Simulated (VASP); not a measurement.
Here is a VASP 6.6.1 calculation.

Contents of INCAR:

```
SYSTEM = Ce2Ag3Ge4
PREC = Accurate
ENCUT = 520
EDIFF = 1E-7
ISMEAR = -1
SIGMA = 0.1
LREAL = .False.
LASPH = .True.
NELM = 150
ALGO = Normal
ISIF = 2
LWAVE = .False.
LCHARG = .False.
ISPIN = 2
MAGMOM = 0 0 0 0 0.92 -0.98 0 0 0
LORBIT = 11
LMAXMIX = 6
GGA = PE
NBANDS = 70
```

The input KPOINTS:

```
Automatic mesh
0
Gamma
  3 5 3
  0.5 0 0
```

Contents of POSCAR:

```
Ce2Ag3Ge4
1.0
   -0.0036630000      8.6961720000      0.0006210000
    4.3402750000     -0.0018320000      0.0029410000
    2.1654670000      2.1727310000     -5.5426100000
Ge Ce Ag
4 2 3
Direct
    0.1947200000      0.3852070000      0.2313690000
    0.6905020000      0.3644830000      0.2497080000
    0.3122370000      0.6409600000      0.7598270000
    0.8087470000      0.6178180000      0.7710080000
    0.9967430000      0.0011340000      0.0090330000
    0.5034490000      0.9896660000      0.0014770000
    0.3692500000      0.2457990000      0.5051950000
    0.8696560000      0.2588470000      0.4914100000
    0.1218810000      0.7623890000      0.4854090000
```

Potentials or basis: VASP PAW PBE potentials, release 64 (Ge_d, Ce, Ag).

Launch:

```bash
$ cat potpaw_PBE.64/Ge_d/POTCAR potpaw_PBE.64/Ce/POTCAR potpaw_PBE.64/Ag/POTCAR > POTCAR
$ mpirun -np 1 vasp_std > vasp.out
```

Task: What does it give for the largest force?

Result: 1.203 eV/Å.

Task: Predict the net moment.

Result: -0.08 μB per cell.

Forces on the atoms (eV/Å):
```
Ge   0.114 -0.255  1.170
Ge   0.028 -0.494  1.039
Ge  -0.648  0.337 -0.913
Ge  -0.038 -0.452 -0.872
Ce  -0.001 -0.164  0.136
Ce   0.148  0.093  0.167
Ag   0.511  0.394  0.126
Ag   0.020  0.356 -0.470
Ag  -0.135  0.185 -0.383
```

Caveat: the k points lie up to 0.37 Å⁻¹ apart; the magnetic or orbital state may not be the lowest. The state reached can hang on the start; a lower one may exist.

Cost: the PBE single point behind this (9 atoms in its input) took 17 min (wall time) on one MPI rank of Intel Xeon 6975P-C (Granite Rapids). The host was shared, so the time is rough.
